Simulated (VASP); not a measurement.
Write the native input for VASP 6.6.1 that does the following.

- Task: single point
- Functional: PBE
- Potentials or basis: VASP PAW PBE potentials, release 64 (F)
- Cutoff: 600 eV
- k mesh: 21 × 21 × 21
- Occupations: fermi-dirac, width 0.08 eV
- Spin: no spin polarisation
- Dipole correction: no
- Further INCAR settings: ALGO = Normal; EDIFF = 1e-06; NBANDS = 10

The structure of F lies in POSCAR:

```
F
1.0
    0.0000000000      1.4400187427      1.4400187427
    1.4400187427      0.0000000000      1.4400187427
    1.4400187427      1.4400187427      0.0000000000
F
1
Direct
    0.0000000000      0.0000000000      0.0000000000
```

One way to write it, as run:

INCAR

```
SYSTEM = F
PREC = Accurate
ENCUT = 600
EDIFF = 1E-6
ISMEAR = -1
SIGMA = 0.08
LREAL = .FALSE.
LASPH = .TRUE.
NELM = 120
ALGO = Normal
ISIF = 2
LWAVE = .FALSE.
LCHARG = .FALSE.
GGA = PE
NBANDS = 10
GGA_COMPAT = .FALSE.
```

KPOINTS

```
Automatic mesh
0
G
  21 21 21
  0 0 0
```

Potentials or basis: VASP PAW PBE potentials, release 64 (F).

Launch:

```bash
$ cat potpaw_PBE.64/F/POTCAR > POTCAR
$ mpirun -np 1 vasp_std > vasp.out
```

It gave:

| Quantity | Value |
| --- | --- |
| Pressure | 108.9 GPa |
| Band gap on the k mesh | zero (an odd number of electrons rules out a gap without spin polarisation) |

Caveat: the cell stands under pressure; an odd number of electrons without spin polarisation forces a metal; a magnetic or distorted state may lie lower.

It took 14 s on 1 thread of Intel(R) Xeon(R) Processor (Emerald Rapids) (shared host), peak memory 0.12 GiB.
